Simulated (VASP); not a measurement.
# CdSb2O4: single point with PBE

The system is CdSb2O4.

```
Cd Sb O
1.0
     5.71242    0.00000    0.00000
    -2.85621    4.94710    0.00000
     0.00000    0.00000    4.15883
Cd Sb O
1 2 4
Direct
  0.00000 0.00000 0.60460
  0.33333 0.66667 0.00491
  0.66667 0.33333 0.00491
  0.49940 0.00000 0.72681
  0.00000 0.49940 0.72681
  0.50060 0.50060 0.72681
  0.00000 0.00000 0.10948
```

The cell was generated, and may not be a known phase.

| Property | Result |
| --- | --- |
| Program | VASP 6.6.1 |
| Task | single point |
| Functional | PBE |
| Potentials or basis | VASP PAW PBE potentials, release 64 (Cd, Sb, O) |
| Cutoff | 600 eV |
| k mesh | 3 × 3 × 2 |
| Occupations | gaussian, width 0.15 eV |
| Spin | no spin polarisation |

The pressure is 0.6 GPa, the largest force is 0.059 eV/Å and the band gap on the k mesh is 2.14 eV (least direct gap 2.76 eV).

Forces on the atoms (eV/Å):
```
Cd   0.000  0.000  0.017
Sb   0.000  0.000  0.059
Sb   0.000  0.000  0.059
O    0.001  0.000 -0.028
O    0.000  0.001 -0.028
O    0.000 -0.001 -0.028
O    0.000  0.000 -0.051
```

Stress tensor (GPa, compression positive):
```
0.40 0.00 0.00
0.00 0.40 0.00
0.00 0.00 0.89
```

Levels at points of the mesh, in eV from the valence-band top:
| k point | band 21 | band 22 | band 23 | band 24 | band 25 | band 26 |
| --- | --- | --- | --- | --- | --- | --- |
| (0.00, 0.00, 0.00) | -1.42 | -0.69 | -0.69 | 2.25 | 2.34 | 2.34 |
| (0.00, 0.00, 0.50) | -0.51 | -0.51 | -0.37 | 2.77 | 3.94 | 3.94 |

Run time: 46 s on 1 thread of Intel(R) Xeon(R) Processor (Emerald Rapids) (shared host), peak memory 0.28 GiB.

Caveat: the k points lie up to 0.76 Å⁻¹ apart; spin-orbit coupling is left out, which moves the levels of the heavy elements. A k mesh can miss the band edges.
